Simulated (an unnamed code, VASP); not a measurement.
**Ru: VASP beside the unnamed code**

```
CELL_PARAMETERS angstrom
2.87491 0.00000 0.00000
-1.43745 2.48974 0.00000
0.00000 0.00000 4.51568
ATOMIC_POSITIONS crystal
Ru 0.33333 0.66667 0.25000
Ru 0.66667 0.33333 0.75000
```

Alike in both runs: task single point; functional BLYP; k mesh 21 × 21 × 12; occupations fermi-dirac, width 0.1 eV; no spin polarisation.

|  | VASP | unnamed code |
| --- | --- | --- |
| version | VASP 6.6.1 | unnamed code |
| potentials or method | VASP PAW PBE potentials, release 64 (Ru_pv) | plane waves (420 eV) with PAW, scalar-relativistic |
| plane-wave cutoff (eV) | 520 | 420 |
| valence electrons in the cell | 28 | 32 |

VASP gave:

- pressure (GPa): -22.4
- traceless stress, the component that is largest in VASP (GPa): -0.86

Problem. Estimate the unnamed code's values.

Solution. Pressure (GPa): -22.8; traceless stress, the component that is largest in VASP (GPa): -0.89.

VASP's potentials were made for PBE, not for BLYP. VASP's potentials hold 28 valence electrons a cell and the unnamed code's 32, so a difference there can come from the potentials and not from the codes.
